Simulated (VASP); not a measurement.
## Ni3Ge: single point with PBEsol

The system is Ni3Ge.

```xyz
4
Lattice="3.4720 0.0000 0.0000 0.0000 3.5441 0.0000 0.0000 0.0000 3.5441" Properties=species:S:1:pos:R:3 pbc="T T T"
Ni    1.7360    0.0000    1.7721
Ni    0.0000    1.7721    1.7721
Ni    1.7360    1.7721    0.0000
Ge    0.0000    0.0000    0.0000
```

This cell differs from its parent crystal: uniaxial strain along a: -1.5 %, then relaxed in part.

```json
{"Program": "VASP 6.6.1", "Task": "single point", "Functional": "PBEsol", "Potentials or basis": "VASP PAW PBE potentials, release 64 (Ni, Ge_d)", "Cutoff": "520 eV", "k mesh": "14 × 14 × 14", "Occupations": "gaussian, width 0.1 eV", "Spin": "no spin polarisation"}
```

The pressure is 1.2 GPa. The band gap on the k mesh is zero (bands 22 and 23 overlap by 0.28 eV).

Stress tensor (GPa, compression positive):
```
3.06 0.00 0.00
0.00 0.20 0.00
0.00 0.00 0.20
```

Levels at points of the mesh, in eV from the Fermi level:
| k point | band 19 | band 20 | band 21 | band 22 | band 23 | band 24 | band 25 | band 26 |
| --- | --- | --- | --- | --- | --- | --- | --- | --- |
| (0.00, 0.00, 0.00) | -0.64 | -0.54 | -0.29 | -0.03 | 0.06 | 0.06 | 4.03 | 6.79 |
| (0.50, 0.00, 0.00) | -1.20 | -1.15 | -0.59 | -0.03 | 3.71 | 3.71 | 4.62 | 5.73 |
| (0.00, 0.50, 0.00) | -1.28 | -1.16 | -0.52 | 0.06 | 3.49 | 3.76 | 4.78 | 5.64 |
| (0.50, 0.50, 0.00) | -1.20 | -1.10 | -0.95 | -0.93 | 0.66 | 0.67 | 5.72 | 6.40 |
| (0.00, 0.50, 0.50) | -1.24 | -1.17 | -0.98 | -0.96 | 0.60 | 0.60 | 5.87 | 6.73 |
| (0.50, 0.50, 0.50) | -1.24 | -1.13 | -0.55 | -0.22 | -0.22 | -0.18 | 0.73 | 4.23 |

Wall time 3.5 min on 1 thread of Intel(R) Xeon(R) 6975P-C (Granite Rapids), on a shared host, peak memory 0.41 GiB.

Caveat: the cell differs from its parent crystal (uniaxial strain along a: -1.5 %, then relaxed in part); the PAW data sets were made with another functional, which shifts forces and pressure a little. Spin polarisation is off, so any magnetic state and its effect on volume and gap are missing.
